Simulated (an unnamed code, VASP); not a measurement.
Two plane-wave programs on La

```
La
1.0
     0.00000    2.65254    2.65254
     2.65254    0.00000    2.65254
     2.65254    2.65254    0.00000
La
1
Direct
  0.00000 0.00000 0.00000
```

Alike in both runs: task single point; functional PBE; k mesh 12 × 12 × 12; occupations gaussian, width 0.05 eV; no spin polarisation.

|  | VASP | unnamed code |
| --- | --- | --- |
| version | VASP 6.6.1 | unnamed code |
| potentials or method | VASP PAW PBE potentials, release 64 (La) | scalar-relativistic, plane waves, PAW |
| plane-wave cutoff (eV) | 500 | 420 |
| valence electrons in the cell | 11 | 11 |

VASP gave:

* gap on the k mesh at the Fermi level (eV): none
* pressure (GPa): -0.4

Q: Which values does the unnamed code return?

A: gap on the k mesh at the Fermi level (eV): none; pressure (GPa): -0.5.

A gap of «none» marks a metal or a gap that the smearing closes. With one functional, cell and mesh, what is left measures potentials, basis and numerics.

Spin-orbit coupling is off throughout.

Time and hardware:

|  | VASP | unnamed code |
| --- | --- | --- |
| wall time | not given | 0.77 s |
| run on | 1 core | 8 threads |
| processor | Intel Xeon 8259CL | Arm Neoverse N1 |
| launch command | `mpirun -np 1 vasp_std > vasp.out` | `dft run input.yaml --threads 8 --pin off --max-ram 16384MiB --backend cpu --events-out ev --progress --plain --runs-dir out` |

Each time is that of a single run on a shared host, so it is rough. A time includes anything else that the run computed. The unnamed code was a development build.
